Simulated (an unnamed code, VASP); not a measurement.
AlAs: VASP beside the unnamed code

Contents of INCAR:

```
PREC = Accurate
ENCUT = 500
EDIFF = 1E-6
ISMEAR = -1
SIGMA = 0.05
LREAL = F
LASPH = T
NELM = 120
ALGO = Normal
ISIF = 2
LWAVE = F
LCHARG = T
GGA = PS
LELF = T
LVHAR = T
NBANDS = 11
GGA_COMPAT = F
```

File KPOINTS:

```
regular mesh
0
Gamma
  10 10 10
```

Contents of POSCAR:

```
AlAs
1.0
    0.0000000000      2.8491449171      2.8491449171
    2.8491449171      0.0000000000      2.8491449171
    2.8491449171      2.8491449171      0.0000000000
Al As
1 1
Direct
    0.0000000000      0.0000000000      0.0000000000
    0.7500000000      0.7500000000      0.7500000000
```

Input for the unnamed code:

```yaml
crystal:
  lattice:
    - [0.0, 2.8491449171, 2.8491449171]
    - [2.8491449171, 0.0, 2.8491449171]
    - [2.8491449171, 2.8491449171, 0.0]
  atoms:
    - { symbol: Al, position: [0.0, 0.0, 0.0] }
    - { symbol: As, position: [0.75, 0.75, 0.75] }
kpoints:
  mp_grid: { grid: [10, 10, 10] }
  band_path:
    path:
      - [0.0, 0.0, 0.0]
      - [-0.5, -0.5, 0.0]
      - [-0.375, -0.375, 0.25]
      - [-0.375, 0.0, 0.375]
      - [0.0, 0.0, 0.0]
      - [0.0, 0.0, 0.5]
      - [-0.5, -0.25, 0.25]
      - [-0.5, -0.5, 0.0]
    npoints: 5
scf:
  occupations: { method: fermi_dirac, width: 0.05 }
hamiltonian:
  xc: pbesol
  pseudopotentials: { kind: all_electron, lapw: { basis_error: 0.0005 } }
output:
  forces: true
  stress: true
  eigenvalues: true
```

Change from the starting cell: volume scaled by 1.02.

Alike in both runs: task single point; functional PBEsol; k mesh 10 × 10 × 10; occupations fermi-dirac, width 0.05 eV; no spin polarisation.

|  | VASP | unnamed code |
| --- | --- | --- |
| version | VASP 6.6.1 | unnamed code |
| potentials or method | VASP PAW PBE potentials, release 64 (Al, As), cutoff 500 eV | all-electron LAPW, scalar-relativistic |

The unnamed code gave:

```
pressure (GPa) : -0.9
```

**Question.** Which values does VASP return?

**Answer.** Pressure (GPa): -0.6.

VASP's potentials were made for PBE, not for PBEsol. The unnamed code ran all-electron here, and VASP with PAW potentials.

Run times:

|  | VASP | unnamed code |
| --- | --- | --- |
| wall time | not given | 23 s |
| run on | 1 core | 1 thread |
| processor | Intel Xeon 6975P-C (Granite Rapids) | Arm Neoverse V1 |
| launch command | `mpirun -np 1 vasp_std > vasp.out` | `dft run input.yaml --threads 1 --pin off --max-ram 3072MiB --backend cpu --events-out ev --progress --plain --runs-dir out` |

Each run was timed once on a host shared with other jobs, which can slow it. A run may also have computed things that aren't shown. The unnamed code was a development build. These times show the scale of the cost.
